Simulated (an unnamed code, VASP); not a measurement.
Ta5N: VASP beside the unnamed code

```
Ta N
1.0
    -3.46880    3.46880    2.03713
     3.46880   -3.46880    2.03713
     3.46880    3.46880   -2.03713
Ta N
5 1
Direct
  0.00000 0.00000 0.00000
  0.80204 0.60307 0.40510
  0.39693 0.80204 0.19897
  0.19796 0.39693 0.59490
  0.60307 0.19796 0.80103
  0.50000 0.50000 0.00000
```

Alike in both runs: functional PBE; k mesh 5 × 5 × 5; occupations gaussian, width 0.2 eV; no spin polarisation.

The unnamed code relaxed the structure, and its values are those at the end. VASP's run is a single point on that final structure, the one shown.

```csv
,VASP,unnamed code
version,VASP 6.6.1,unnamed code
potentials or method,"VASP PAW PBE potentials, release 64 (Ta_pv, N)","scalar-relativistic, plane waves, PAW"
plane-wave cutoff (eV),520,420
valence electrons in the cell,60,70
```

```csv
,VASP,unnamed code,unnamed code less VASP
gap on the k mesh at the Fermi level (eV),none,none,-
pressure (GPa),0.4,0.2,-0.19
rms of the force components (eV/Å),0.006,0.011,+0.0054
```

A gap of «none» marks a metal or a gap that the smearing closes. VASP's potentials hold 60 valence electrons a cell and the unnamed code's 70, so a difference there can come from the potentials and not from the codes.

Neither program's run includes spin-orbit coupling.

How long it took:

|  | VASP | unnamed code |
| --- | --- | --- |
| wall time | not given | 23 s |
| run on | 1 core | 1 thread |
| processor | Intel Xeon 6975P-C (Granite Rapids) | Intel Xeon Platinum 8488C (Sapphire Rapids) |
| launch command | `mpirun -np 1 vasp_std > vasp.out` | `dft run input.yaml --threads 1 --pin off --max-ram 2560MiB --backend cpu --events-out ev --progress --plain --runs-dir out` |

Each time is that of a single run on a shared host, so it is rough. The unnamed code's time covers its whole relaxation, of 7 steps. The unnamed code was a development build.
